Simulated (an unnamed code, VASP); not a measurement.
Bi2Te3: VASP beside the unnamed code

```
Bi Te
1.0
     2.19300    1.26613   10.16567
    -2.19300    1.26613   10.16567
     0.00000   -2.53226   10.16567
Bi Te
2 3
Direct
  0.40000 0.40000 0.40000
  0.60000 0.60000 0.60000
  0.00000 0.00000 0.00000
  0.20950 0.20950 0.20950
  0.79050 0.79050 0.79050
```

Alike in both runs: task electric field gradients; functional PBE; k mesh 12 × 12 × 12; occupations fermi-dirac, width 0.02 eV; no spin polarisation.

```csv
,VASP,unnamed code
version,VASP 6.6.1,unnamed code
potentials or method,"VASP PAW PBE potentials, release 64 (Bi_d, Te)","plane-wave PAW, scalar-relativistic"
plane-wave cutoff (eV),520,420
valence electrons in the cell,48,78
```

|  | VASP | unnamed code | unnamed code less VASP |
| --- | --- | --- | --- |
| pressure (GPa) | 1.9 | 1.9 | +0.02 |
| traceless stress, the component that is largest in VASP (GPa) | -0.11 | -0.12 | -0.003 |
| rms of the force components (eV/Å) | 0.017 | 0.023 | +0.0056 |
| size of Vzz on the site where it differs most (V/Å²) | 94.1 | 99.3 | +5.17 |

Atom by atom the forces differ by 0.006 eV/Å (rms over components). With one functional, cell and mesh, what is left measures potentials, basis and numerics. VASP's potentials hold 48 valence electrons a cell and the unnamed code's 78, so a difference there can come from the potentials and not from the codes.

Spin-orbit coupling is off throughout.

How long it took:

|  | VASP | unnamed code |
| --- | --- | --- |
| wall time | not given | 100 s |
| run on | 4 cores (one MPI rank each) | 1 thread |
| processor | virtual AMD Turin | Intel Xeon Platinum 8259CL (Skylake/Cascade Lake) |
| launch command | `mpirun -np 4 vasp_std > vasp.out` | `dft run input.yaml --threads 1 --pin off --max-ram 3072MiB --backend cpu --events-out ev --progress --plain --runs-dir out` |

Each run was timed once on a host shared with other jobs, which can slow it. A run may also have computed things that aren't shown. The unnamed code was a development build. These times show the scale of the cost.
